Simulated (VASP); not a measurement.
A run of VASP 6.6.1 is set up as follows.

File INCAR:

```
SYSTEM = ZrSnS4
PREC = Accurate
ENCUT = 400
EDIFF = 1E-6
ISMEAR = 0
SIGMA = 0.04
LREAL = .False.
LASPH = .True.
NELM = 120
ALGO = Normal
ISIF = 2
LWAVE = .False.
LCHARG = .True.
LDIPOL = .True.
IDIPOL = 3
DIPOL = 0.5 0.5 0.501
GGA = RE
IVDW = 12
LELF = .True.
LVHAR = .True.
LVACPOTAV = .True.
NBANDS = 34
GGA_COMPAT = .False.
NELMDL = -8
```

KPOINTS

```
regular mesh
0
Gamma
  12 12 1
  0 0 0
```

Contents of POSCAR:

```
ZrSnS4
1.0
    3.6436355962      0.0000000000      0.0000000000
   -1.8218177981      3.1554809884      0.0000000000
    0.0000000000      0.0000000000     24.0600000000
S Sn Zr
4 1 1
Direct
    0.3333333333      0.6666666667      0.3195029374
    0.6666666667      0.3333333333      0.4432039615
    0.0000000000      0.0000000000      0.5592676530
    0.3333333333      0.6666666667      0.6805420437
    0.0000000000      0.0000000000      0.3814602098
    0.6666666667      0.3333333333      0.6197638430
```

Potentials or basis: VASP PAW PBE potentials, release 64 (S, Sn_d, Zr_sv).

Command:

```sh
$ cat potpaw_PBE.64/S/POTCAR potpaw_PBE.64/Sn_d/POTCAR potpaw_PBE.64/Zr_sv/POTCAR > POTCAR
$ mpirun -np 1 vasp_std > vasp.out
```

Q: What does it give for the largest force?

A: 0.010 eV/Å.

Q: What does it give for the dispersion energy per atom?

A: -0.573 eV.

Q: Predict the band gap on the k mesh.

A: 1.05 eV (least direct gap 1.56 eV).

Forces in eV/Å, atoms in the order of the input:
```
S    0.000  0.000  0.010
S    0.000  0.000 -0.010
S    0.000  0.000 -0.004
S    0.000  0.000  0.007
Sn   0.000  0.000 -0.002
Zr   0.000  0.000 -0.002
```

Caveat: the PAW data sets were made with another functional, which shifts forces and pressure a little; spin-orbit coupling is left out, which moves the levels of the heavy elements.

Run time: the revPBE+D3(BJ) single point behind this (6 atoms in its input) took 5.3 min of wall time on one MPI rank of Intel Xeon (Emerald Rapids). The host was shared with other jobs.
